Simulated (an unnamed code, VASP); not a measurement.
## Ge2I: VASP beside the unnamed code

Contents of INCAR:

```
SYSTEM = Ge2I
  PREC = Accurate
  ENCUT = 600
  EDIFF = 1E-6
  ISMEAR = 0
  SIGMA = 0.1
  LREAL = .False.
  LASPH = .True.
  NELM = 60
  ALGO = Normal
  ISIF = 3
  LWAVE = .False.
  LCHARG = .False.
  GGA = PE
  IBRION = 2
  NSW = 100
  EDIFFG = -0.01
```

File KPOINTS:

```
Automatic mesh
0
Gamma
  8 8 8
  0 0 0
```

POSCAR

```
Ge2I
1.0
    0.0000000000      4.2847584430      4.2847584430
    4.2847584430      0.0000000000      4.2847584430
    4.2847584430      4.2847584430      0.0000000000
Ge I
4 2
Direct
    0.6250000000      0.6250000000      0.6250000000
    0.1250000000      0.6250000000      0.6250000000
    0.6250000000      0.6250000000      0.1250000000
    0.6250000000      0.1250000000      0.6250000000
    0.0000000000      0.0000000000      0.0000000000
    0.2500000000      0.2500000000      0.2500000000
```

Input for the unnamed code:

```yaml
crystal:
  lattice:
    - [0.0, 4.284758443, 4.284758443]
    - [4.284758443, 0.0, 4.284758443]
    - [4.284758443, 4.284758443, 0.0]
  atoms:
    - { symbol: Ge, position: [0.625, 0.625, 0.625] }
    - { symbol: Ge, position: [0.125, 0.625, 0.625] }
    - { symbol: Ge, position: [0.625, 0.625, 0.125] }
    - { symbol: Ge, position: [0.625, 0.125, 0.625] }
    - { symbol: I, position: [0.0, 0.0, 0.0] }
    - { symbol: I, position: [0.25, 0.25, 0.25] }
basis:
  ecutwfc: 420
kpoints:
  mp_grid: { grid: [8, 8, 8] }
hamiltonian:
  xc: pbe
scf:
  occupations: { method: gaussian, width: 0.1 }
output:
  forces: true
  stress: true
  eigenvalues: true
relax:
  adjacent_minimum: "off"
  f_tol: 0.01
  max_steps: 80
  cell: { stress_tol: 0.05 }
```

Alike in both runs: task relaxation of cell and atoms; functional PBE; k mesh 8 × 8 × 8; occupations gaussian, width 0.1 eV; no spin polarisation.

```csv
,VASP,unnamed code
version,VASP 6.6.1,unnamed code
potentials or method,"VASP PAW PBE potentials, release 64 (Ge_d, I)","scalar-relativistic, plane waves, PAW"
plane-wave cutoff (eV),600,420
valence electrons in the cell,70,90
```

|  | VASP | unnamed code | unnamed code less VASP |
| --- | --- | --- | --- |
| gap on the k mesh at the Fermi level, each at its own relaxed structure (eV) | none | none | - |
| relaxed volume (Å³/atom) | 24.75 | 24.74 | -0.013 |
| relaxed length of the cell vector where the two differ most in proportion (Å) | 5.944 | 5.943 | -0.0010 |

A gap of «none» marks a metal or a gap that the smearing closes. VASP's potentials hold 70 valence electrons a cell and the unnamed code's 90, so a difference there can come from the potentials and not from the codes.

Neither program's run includes spin-orbit coupling.

Cost of the runs:

- unnamed code: 40 s of wall time on 1 thread of an AMD EPYC 7B13 (Zen 3), started by `dft run input.yaml --threads 1 --pin off --max-ram 2560MiB --backend cpu --events-out ev --progress --plain --runs-dir out`.

Each run was timed once on a shared host, so it is rough. The unnamed code's time covers its whole relaxation, of 4 steps. The unnamed code was a development build.
